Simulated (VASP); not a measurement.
# Sc4PbF2 (P6/mmm) in VASP: notebook

Runs on Sc4PbF2. Level: PBE. Tasks: single point, relaxation of cell and atoms.

All numbers are computed with VASP 6.6.1; they aren't measurements. Logs are shortened: lines on timing, memory, paths and dates and some standing lists are left out, and cuts for length are marked.

**1. The cell of the first run**

The structure is hexagonal, space group P6/mmm (No. 191). The conventional cell has a = 5.584 Å, b = 5.584 Å, c = 5.307 Å, α = 90.00°, β = 90.00°, γ = 120.00°. Sc (site symmetry mmm) has 2 F at 1.61 Å within 2.1 Å. Within 3.5 Å of Sc (site symmetry 6/mmm) lie 2 Pb at 2.65 Å. Pb (site symmetry 6/mmm) has 8 Sc at 2.65 to 2.79 Å and 6 F at 3.22 Å within 3.5 Å. F (site symmetry -6m2) has 3 Sc at 1.61 Å within 2.1 Å.

The cell was generated, and may not be a known phase.

**2. Single point, PBE**

The input, INCAR:

```
  PREC = Accurate
  ENCUT = 520
  EDIFF = 1E-6
  ISMEAR = 0
  SIGMA = 0.1
  LREAL = False
  LASPH = True
  NELM = 100
  ALGO = Normal
  ISIF = 2
  LWAVE = False
  LCHARG = True
  GGA = PE
  LELF = True
  LVHAR = True
  NBANDS = 45
```

The input, KPOINTS:

```
Automatic mesh
0
Gamma
  6 6 4
```

The input, POSCAR:

```
Sc4PbF2
1.0
    5.5843459800      0.0000000000      0.0000000000
   -2.7921729900      4.8361854800      0.0000000000
    0.0000000000      0.0000000000      5.3067180600
Sc Pb F
4 1 2
Direct
    0.5000000000      0.0000000000      0.0000000000
    0.0000000000      0.5000000000      0.0000000000
    0.5000000000      0.5000000000      0.0000000000
    0.0000000000      0.0000000000      0.5000000000
    0.0000000000      0.0000000000      0.0000000000
    0.3333333300      0.6666666700      0.0000000000
    0.6666666700      0.3333333300      0.0000000000
```

Potentials or basis: VASP PAW PBE potentials, release 64 (Sc_sv, Pb_d, F).

The run is started by

```bash
> cat potpaw_PBE.64/Sc_sv/POTCAR potpaw_PBE.64/Pb_d/POTCAR potpaw_PBE.64/F/POTCAR > POTCAR
> mpirun -np 1 vasp_std > vasp.out
```

OUTCAR:

```text
PREC = Accurate
   ENCUT = 520
   EDIFF = 1E-6
   ISMEAR = 0
   LREAL = False
   LASPH = True
   NELM = 100
   ISIF = 2
   GGA = PE

 ion  position               nearest neighbor table
   1  0.500  0.000  0.000-   6 1.61   7 1.61   2 2.79   3 2.79   3 2.79   2 2.79   5 2.79   5 2.79

   2  0.000  0.500  0.000-   6 1.61   7 1.61   1 2.79   5 2.79   5 2.79   1 2.79   3 2.79   3 2.79

   3  0.500  0.500  0.000-   6 1.61   7 1.61   1 2.79   5 2.79   1 2.79   5 2.79   2 2.79   2 2.79

   4  0.000  0.000  0.500-   5 2.65   5 2.65
   5  0.000  0.000  0.000-   4 2.65   4 2.65   2 2.79   3 2.79   2 2.79   3 2.79   1 2.79   1 2.79

   6  0.333  0.667  0.000-   1 1.61   2 1.61   3 1.61
   7  0.667  0.333  0.000-   1 1.61   2 1.61   3 1.61

  LATTYP: Found a hexagonal cell.
 ALAT       =     5.5843459800
 C/A-ratio  =     0.9502846133

  Lattice vectors:

 A1 = (   5.5843459800,   0.0000000000,   0.0000000000)
 A2 = (  -2.7921729900,   4.8361854800,   0.0000000000)
 A3 = (   0.0000000000,   0.0000000000,   5.3067180600)

Analysis of symmetry for initial positions (statically):
=====================================================================
 Subroutine PRICEL returns:
 Original cell was already a primitive cell.

 Routine SETGRP: Setting up the symmetry group for a
 hexagonal supercell.

 Subroutine GETGRP returns: Found 24 space group operations
 (whereof 24 operations were pure point group operations)
 out of a pool of 24 trial point group operations.

The static configuration has the point symmetry D_6h.

Analysis of symmetry for dynamics (positions and initial velocities):
=====================================================================
 Subroutine PRICEL returns:
 Original cell was already a primitive cell.

 Routine SETGRP: Setting up the symmetry group for a
 hexagonal supercell.

 Subroutine GETGRP returns: Found 24 space group operations
 (whereof 24 operations were pure point group operations)
 out of a pool of 24 trial point group operations.

The dynamic configuration has the point symmetry D_6h.

 Subroutine INISYM returns: Found 24 space group operations
 (whereof 24 operations are pure point group operations),
 and found     1 'primitive' translations

----------------------------------------------------------------------------------------

                                     Primitive cell

  volume of cell :     143.3182

  direct lattice vectors                    reciprocal lattice vectors
     5.584345980  0.000000000  0.000000000     0.179071999  0.103387267  0.000000000
    -2.792172990  4.836185480  0.000000000     0.000000000  0.206774534  0.000000000
     0.000000000  0.000000000  5.306718060     0.000000000  0.000000000  0.188440386

  length of vectors
     5.584345980  5.584345978  5.306718060     0.206774534  0.206774534  0.188440386

  position of ions in fractional coordinates (direct lattice)
     0.500000000  0.000000000  0.000000000
     0.000000000  0.500000000  0.000000000
     0.500000000  0.500000000  0.000000000
     0.000000000  0.000000000  0.500000000
     0.000000000  0.000000000  0.000000000
     0.333333330  0.666666670  0.000000000
     0.666666670  0.333333330  0.000000000

  ion indices of the primitive-cell ions
   primitive index   ion index
                 1           1
                 2           2
                 3           3
                 4           4
                 5           5
                 6           6
                 7           7

----------------------------------------------------------------------------------------

 KPOINTS: Automatic mesh

Automatic generation of k-mesh.
 Grid dimensions read from file:
 generate k-points for:    6    6    4

 Generating k-lattice:

  Cartesian coordinates                     Fractional coordinates (reciprocal lattice)
     0.029845333  0.017231211  0.000000000     0.166666667 -0.000000000  0.000000000
     0.000000000  0.034462422  0.000000000     0.000000000  0.166666667  0.000000000
     0.000000000  0.000000000  0.047110097     0.000000000  0.000000000  0.250000000

  Length of vectors
     0.034462422  0.034462422  0.047110097

  Shift w.r.t. Gamma in fractional coordinates (k-lattice)
     0.000000000  0.000000000  0.000000000

 Subroutine IBZKPT returns following result:
 ===========================================

 Found     21 irreducible k-points:

 Following reciprocal coordinates:
            Coordinates               Weight
  0.000000  0.000000  0.000000      1.000000
  0.166667  0.000000  0.000000      6.000000
  0.333333  0.000000  0.000000      6.000000
  0.500000  0.000000  0.000000      3.000000
  0.166667  0.166667  0.000000      6.000000
  0.333333  0.166667  0.000000     12.000000
[... 13 lines left out ...]
  0.333333  0.166667  0.500000     12.000000
  0.333333  0.333333  0.500000      2.000000
   k-points           NKPTS =     21   k-points in BZ     NKDIM =     21   number of bands    NBANDS=     45
   number of dos      NEDOS =    301   number of ions     NIONS =      7
   total plane-waves  NPLWV =  70560
   dimension x,y,z NGX =    42 NGY =   42 NGZ =   40
   dimension x,y,z NGXF=    84 NGYF=   84 NGZF=   80
   ions per type =               4   1   2
   NGX,Y,Z   is equivalent  to a cutoff of  12.50, 12.50, 12.53 a.u.
   NGXF,Y,Z  is equivalent  to a cutoff of  25.01, 25.01, 25.06 a.u.
 SYSTEM =  unknown system
   PREC   = accura    normal or accurate (medium, high low for compatibility)
   ISTART =      0    job   : 0-new  1-cont  2-samecut
   ICHARG =      2    charge: 1-file 2-atom 10-const
   ISPIN  =      1    spin polarized calculation?
   LNONCOLLINEAR =      F non collinear calculations
   LSORBIT =      F    spin-orbit coupling
   LASPH  =      T    aspherical Exc in radial PAW
   ENCUT  =  520.0 eV  38.22 Ry    6.18 a.u.  10.38 10.38  9.87*2*pi/ulx,y,z
   NELM   =    100;   NELMIN=  2; NELMDL= -5     # of ELM steps
   EDIFF  = 0.1E-05   stopping-criterion for ELM
   LREAL  =      F    real-space projection
   EDIFFG = 0.1E-04   stopping-criterion for IOM
   NSW    =      0    number of steps for IOM
   IBRION =     -1    ionic relax: 0-MD 1-quasi-New 2-CG
   NFREE  =      0    steps in history (QN), initial steepest desc. (CG)
   ISIF   =      2    stress and relaxation
   ISYM   =      2    0-nonsym 1-usesym 2-fastsym
   POTIM  = 0.5000    time-step for ionic-motion
   TEBEG  =    0.0;   TEEND  =   0.0 temperature during run
   PSTRESS=    0.0 pullay stress
   NELECT =      72.0000    total number of electrons
   NUPDOWN=      -1.0000    fix difference up-down
   EMIN   =  10.00;   EMAX   =-10.00  energy-range for DOS
   EFERMI =   0.00;   METHOD = LEGACY
   ISMEAR =     0;   SIGMA  =   0.10  broadening in eV -4-tet -1-fermi 0-gaus
   EFERMI_NEDOS =   21; number of points for ismear=-14 and -15
   IALGO  =     38    algorithm
   IMIX   =      4    mixing-type and parameters
     AMIX     =   0.40;   BMIX     =  1.00
     AMIX_MAG =   1.60;   BMIX_MAG =  1.00
  volume/ion in A,a.u.               =      20.47       138.17
  Fermi-wavevector in a.u.,A,eV,Ry     =   1.301423  2.459333 23.044222  1.693703
  Thomas-Fermi vector in A             =   2.432558
   LORBIT       =      0    0 simple, 1 ext, 2 COOP (PROOUT), +10 PAW based schemes
   GGA     = PE    functional components
   LHFCALC =     F    Hartree Fock is set to
   AEXX    =    0.0000 exact exchange contribution
   IVDW    =     0    specifies the selected vdW correction
   LEPSILON=     F    determine dielectric tensor
   LRPA    =     F    only Hartree local field effects (RPA)
 non-spin polarized calculation
 Gauss-broadening in eV      SIGMA  =   0.10
  energy-cutoff  :      520.00
  volume of cell :      143.32
 maximum number of plane-waves:      3889
 NGX is ok and might be reduce to    42

 number of electron      71.9999991 magnetization

 Free energy of the ion-electron system (eV)
  ---------------------------------------------------
  ext. energy  EPLUGINS =         0.00000000
  ---------------------------------------------------
  free energy    TOTEN  =       -21.87648410 eV

  energy without entropy =      -21.83749263  energy(sigma->0) =      -21.85698837

 E-fermi :   4.9627     XC(G=0):  -9.6153

 val. band max:        4.9578313113   @ k =   0.3333   0.1667   0.2500
 cond. band min:       4.9724863748   @ k =   0.1667   0.1667   0.2500
 fundamental gap:      0.0146550635
 Fermi energy:         4.9627406514

 k-point     1 :       0.0000    0.0000    0.0000
  band No.  band energies     occupation
      1     -45.5125      2.00000
      2     -45.4105      2.00000
      3     -44.9522      2.00000
      4     -44.9522      2.00000
      5     -31.9084      2.00000
      6     -26.3825      2.00000
[... 37 lines left out ...]
     44       7.3879      0.00000
     45       7.3910      0.00000

 k-point     2 :       0.1667    0.0000    0.0000
  band No.  band energies     occupation
      1     -45.4819      2.00000
      2     -45.4105      2.00000
      3     -44.9881      2.00000
      4     -44.9521      2.00000
      5     -31.7360      2.00000
      6     -27.5530      2.00000
[... 37 lines left out ...]
     44       7.1810      0.00000
     45       7.2020      0.00000

 k-point     3 :       0.3333    0.0000    0.0000
  band No.  band energies     occupation
      1     -45.4114      2.00000
      2     -45.4008      2.00000
      3     -45.0790      2.00000
      4     -44.9521      2.00000
      5     -31.2665      2.00000
      6     -28.8108      2.00000
[... 853 lines left out ...]
     44       6.7904      0.00000
     45       7.0931      0.00000

 k-point    21 :       0.3333    0.3333    0.5000
  band No.  band energies     occupation
      1     -45.4097      2.00000
      2     -45.2440      2.00000
      3     -45.2440      2.00000
      4     -44.9524      2.00000
      5     -30.2327      2.00000
      6     -30.2327      2.00000
[... 37 lines left out ...]
     44       6.8476      0.00000
     45       6.9902      0.00000

------------------------ aborting loop because EDIFF is reached ----------------------------------------

  FORCE on cell =-STRESS in cart. coord.  units (eV):
  Direction    XX          YY          ZZ          XY          YZ          ZX
  --------------------------------------------------------------------------------------
  -------------------------------------------------------------------------------------
  Total       93.0028154     93.0028153      4.8566490      0.0000000     -0.0000000      0.0000000
  in kB     1039.6936637   1039.6936628     54.2932728      0.0000000     -0.0000000      0.0000000
  external PRESSURE =     711.2268664 kB  Pullay stress =       0.0000000 kB

 VOLUME and BASIS-vectors are now :
 -----------------------------------------------------------------------------
  energy-cutoff  :      520.00
  volume of cell :      143.32
      direct lattice vectors                 reciprocal lattice vectors
     5.584345980  0.000000000  0.000000000     0.179071999  0.103387267  0.000000000
    -2.792172990  4.836185480  0.000000000     0.000000000  0.206774534  0.000000000
     0.000000000  0.000000000  5.306718060     0.000000000  0.000000000  0.188440386

 POSITION                                       TOTAL-FORCE (eV/Angst)
 -----------------------------------------------------------------------------------
      2.79217      0.00000      0.00000         0.000000      0.000000      0.000000
     -1.39609      2.41809      0.00000         0.000000      0.000000      0.000000
      1.39609      2.41809      0.00000         0.000000      0.000000      0.000000
      0.00000      0.00000      2.65336         0.000000      0.000000      0.000000
      0.00000      0.00000      0.00000         0.000000      0.000000      0.000000
     -0.00000      3.22412      0.00000        -0.000000      0.000000      0.000000
      2.79217      1.61206      0.00000         0.000000     -0.000000      0.000000
 -----------------------------------------------------------------------------------
    total drift:                                0.000000     -0.000000     -0.000000

  FREE ENERGIE OF THE ION-ELECTRON SYSTEM (eV)
  ---------------------------------------------------
  free  energy   TOTEN  =       -21.8764841029 eV

  energy  without entropy=      -21.8374926333  energy(sigma->0) =      -21.85698837
```

Wall time 91 s (1 thread of Intel Xeon Platinum 8559C (Emerald Rapids), shared host); peak memory 0.31 GiB.

What came out:

```
Free energy            : -21.8765 eV
Pressure               : 71.1 GPa
Band gap on the k mesh : zero (bands 36 and 37 overlap by 1.06 eV)
```

Stress tensor (GPa, compression positive):
```
103.97   0.00   0.00
  0.00 103.97   0.00
  0.00   0.00   5.43
```

Caveat: the stress differs along the axes, from 5 to 104 GPa; spin-orbit coupling is left out, which moves the levels of the heavy elements.

(Part 1 of 3 ends here.)

The gap in the log of VASP goes by the Fermi energy; the results here count the filled bands.